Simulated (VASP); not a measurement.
# MoSeO in VASP: notebook, part 2 of 2

VASP 6.6.1.

### Step 3. Single point, PBEsol

This run uses another cell than the first one.

Contents of INCAR:

```
  ALGO = Normal
  DIPOL = 0.5 0.5 0.303
  EDIFF = 1E-6
  ENCUT = 520
  GGA = PS
  IDIPOL = 3
  ISIF = 2
  ISMEAR = -1
  LASPH = True
  LCHARG = False
  LDIPOL = True
  LREAL = False
  LWAVE = False
  NBANDS = 20
  NELM = 60
  PREC = Accurate
  SIGMA = 0.02
```

Contents of KPOINTS:

```
k-points
0
Gamma
  12 12 1
```

Contents of POSCAR:

```
MoSeO
1.0
    3.0360824212      0.0000000000      0.0000000000
   -1.5180412106      2.6293245048      0.0000000000
    0.0000000000      0.0000000000     29.7142257640
Mo O Se
1 1 1
Direct
    0.0000000000      0.0000000000      0.3115416398
    0.3333333333      0.6666666667      0.3471428713
    0.6666666667      0.3333333333      0.2499711683
```

Potentials or basis: VASP PAW PBE potentials, release 64 (Mo_sv, O, Se).

Launch:

```
cat potpaw_PBE.64/Mo_sv/POTCAR potpaw_PBE.64/O/POTCAR potpaw_PBE.64/Se/POTCAR > POTCAR
mpirun -np 1 vasp_std > vasp.out
```

Run time: 64 s. Hardware: 1 thread of Intel Xeon 6975P-C (Granite Rapids), shared host; peak memory 0.39 GiB.

Results (log left out):

```
Free energy            : -23.7502 eV
Largest force          : 0.051 eV/Å
Band gap on the k mesh : 0.07 eV
```

Forces on the atoms (eV/Å):
```
Mo   0.000  0.000  0.012
O    0.000  0.000  0.039
Se   0.000  0.000 -0.051
```

Levels at points of the mesh, in eV from the valence-band top:
```csv
k point,band 9,band 10,band 11,band 12,band 13,band 14,band 15,band 16,band 17,band 18
"(0.00, 0.00, 0.00)",-5.91,-4.49,-0.77,-0.77,-0.25,0.14,0.14,3.41,3.81,3.81
"(0.50, 0.00, 0.00)",-5.52,-5.18,-3.83,-1.71,-1.44,1.13,1.44,3.50,3.60,5.46
```

Caveat: the PAW data sets were made with another functional, which shifts forces and pressure a little.

### Step 4. Single point, PBE

This run uses another cell than the first one.

Contents of INCAR:

```
PREC     = Accurate       # precision mode
ENCUT    = 520            # plane-wave cutoff, eV
EDIFF    = 1E-6           # SCF threshold, eV
ISMEAR   = -1             # smearing method
SIGMA    = 0.02           # smearing width, eV
LREAL    = False          # projectors in reciprocal space
LASPH    = True           # aspherical terms in the spheres
NELM     = 80             # most SCF steps
ALGO     = Normal         # electronic algorithm
ISIF     = 2              # what is computed and relaxed
LWAVE    = False          # write WAVECAR
LCHARG   = False          # write CHGCAR
LDIPOL   = True         
IDIPOL   = 3            
DIPOL    = 0.5 0.5 0.303
GGA      = PE             # functional
NBANDS   = 20             # bands
```

Contents of KPOINTS:

```
Automatic mesh
0
Gamma
  12 12 1
```

Contents of POSCAR:

```
MoSeO
1.0
    3.1033013019      0.0000000000      0.0000000000
   -1.5516506510      2.6875377630      0.0000000000
    0.0000000000      0.0000000000     29.7142257640
Mo O Se
1 1 1
Direct
    0.0000000000      0.0000000000      0.3116358869
    0.3333333333      0.6666666667      0.3464979301
    0.6666666667      0.3333333333      0.2505218624
```

Potentials or basis: VASP PAW PBE potentials, release 64 (Mo_sv, O, Se).

Launch:

```
cat potpaw_PBE.64/Mo_sv/POTCAR potpaw_PBE.64/O/POTCAR potpaw_PBE.64/Se/POTCAR > POTCAR
mpirun -np 1 vasp_std > vasp.out
```

OUTCAR:

```text
PREC = Accurate
   ENCUT = 520
   EDIFF = 1E-6
   ISMEAR = -1
   LREAL = False
   LASPH = True
   NELM = 80
   ISIF = 2
   GGA = PE

 ion  position               nearest neighbor table
   1  0.000  0.000  0.312-   2 2.07   2 2.07   2 2.07   3 2.55   3 2.55   3 2.55
   2  0.333  0.667  0.346-   1 2.07   1 2.07   1 2.07
   3  0.667  0.333  0.251-   1 2.55   1 2.55   1 2.55

  LATTYP: Found a hexagonal cell.
 ALAT       =     3.1033013019
 C/A-ratio  =     9.5750373146

  Lattice vectors:

[... 625 lines left out ...]
  Direction    XX          YY          ZZ          XY          YZ          ZX
  --------------------------------------------------------------------------------------
  -------------------------------------------------------------------------------------
  Total        0.1123006      0.1123006      0.0756839     -0.0000000      0.0000000      0.0000000
  in kB        0.7260216      0.7260216      0.4892955     -0.0000000      0.0000000      0.0000000
  external PRESSURE =       0.6471129 kB  Pullay stress =       0.0000000 kB

 VOLUME and BASIS-vectors are now :
 -----------------------------------------------------------------------------
  energy-cutoff  :      520.00
  volume of cell :      247.82
      direct lattice vectors                 reciprocal lattice vectors
     3.103301302  0.000000000  0.000000000     0.322237483  0.186043897  0.000000000
    -1.551650651  2.687537763  0.000000000     0.000000000  0.372087795  0.000000000
     0.000000000  0.000000000 29.714225764     0.000000000  0.000000000  0.033653914

 POSITION                                       TOTAL-FORCE (eV/Angst)
 -----------------------------------------------------------------------------------
      0.00000      0.00000      9.26002        -0.000000      0.000000      0.003500
     -0.00000      1.79169     10.29592         0.000000     -0.000000      0.034696
      1.55165      0.89585      7.44406        -0.000000      0.000000     -0.038195
 -----------------------------------------------------------------------------------
    total drift:                               -0.000000     -0.000000      0.001599

  FREE ENERGIE OF THE ION-ELECTRON SYSTEM (eV)
  ---------------------------------------------------
  free  energy   TOTEN  =       -22.1791033963 eV

  energy  without entropy=      -22.1783201789  energy(sigma->0) =      -22.17871179

 vacuum level on the upper side and lower side of the slab         3.076         1.516
```

OSZICAR:

```text
N       E                     dE             d eps       ncg     rms          rms(c)
DAV:   1     0.165154756181E+03    0.16515E+03   -0.13199E+04  1040   0.986E+02
DAV:   2    -0.956566401357E+01   -0.17472E+03   -0.16976E+03  1048   0.226E+02
DAV:   3    -0.251497748548E+02   -0.15584E+02   -0.15439E+02  1080   0.641E+01
[... 15 lines left out ...]
DAV:  19    -0.221790764574E+02   -0.93078E-05   -0.36589E-07   808   0.253E-03    0.123E-03
DAV:  20    -0.221790934782E+02   -0.17021E-04   -0.76973E-07   692   0.266E-03    0.517E-04
DAV:  21    -0.221790985305E+02   -0.50524E-05   -0.15298E-07   728   0.117E-03    0.361E-04
DAV:  22    -0.221791026584E+02   -0.41278E-05   -0.14852E-07   680   0.987E-04    0.169E-04
DAV:  23    -0.221791033963E+02   -0.73797E-06   -0.11956E-08   636   0.411E-04
   1 F= -.22179103E+02 E0= -.22178712E+02  d E =-.783217E-03
```

stdout:

```text
POSCAR found type information on POSCAR MoO Se
 POSCAR found :  3 types and       3 ions
 scaLAPACK will be used
 LDA part: xc-table for (Slater+PW92), standard interpolation
 POSCAR, INCAR and KPOINTS ok, starting setup
 FFT: planning ... GRIDC
 FFT: planning ... GRID_SOFT
 FFT: planning ... GRID
 WAVECAR not read
 entering main loop
```

Wall time 57 s (1 thread of Intel Xeon 6975P-C (Granite Rapids), shared host); peak memory 0.39 GiB.

Results:

| Property | Result |
| --- | --- |
| Free energy | -22.1791 eV |
| Largest force | 0.038 eV/Å |
| Band gap on the k mesh | zero (bands 13 and 14 overlap by 0.02 eV) |

Forces in eV/Å, atoms in the order of the input:
```
Mo   0.000  0.000  0.004
O    0.000  0.000  0.035
Se   0.000  0.000 -0.038
```

Levels at points of the mesh, in eV from the Fermi level:
| k point | band 10 | band 11 | band 12 | band 13 | band 14 | band 15 | band 16 | band 17 |
| --- | --- | --- | --- | --- | --- | --- | --- | --- |
| (0.00, 0.00, 0.00) | -4.15 | -0.73 | -0.73 | -0.07 | -0.01 | -0.01 | 3.41 | 3.69 |
| (0.50, 0.00, 0.00) | -4.91 | -3.70 | -1.77 | -1.19 | 1.06 | 1.23 | 3.43 | 3.48 |

### Step 5. The runs side by side

```tsv
level	potentials or basis	cell	gap on the mesh (eV)	largest force (eV/Å)
LDA	VASP PAW LDA potentials, release 64 (Mo_sv, O, Se)	a = 3.018, b = 3.018, c = 29.714 Å, angles 90.0, 90.0, 120.0°, 3 atoms, atomic positions A	0.08	0.09
PBEsol	VASP PAW PBE potentials, release 64 (Mo_sv, O, Se)	a = 3.036, b = 3.036, c = 29.714 Å, angles 90.0, 90.0, 120.0°, 3 atoms, atomic positions B	0.07	0.05
PBE	VASP PAW PBE potentials, release 64 (Mo_sv, O, Se)	a = 3.103, b = 3.103, c = 29.714 Å, angles 90.0, 90.0, 120.0°, 3 atoms, atomic positions C	none	0.04
```

Alike in all rows: task single point; no spin polarisation; k mesh 12 × 12 × 1; cutoff (eV) 520; smearing fermi-dirac 0.02 eV.

Caveats: the PAW data sets were made with another functional, which shifts forces and pressure a little (at least some runs).

Absolute energies hang on the potentials; compare differences alone.
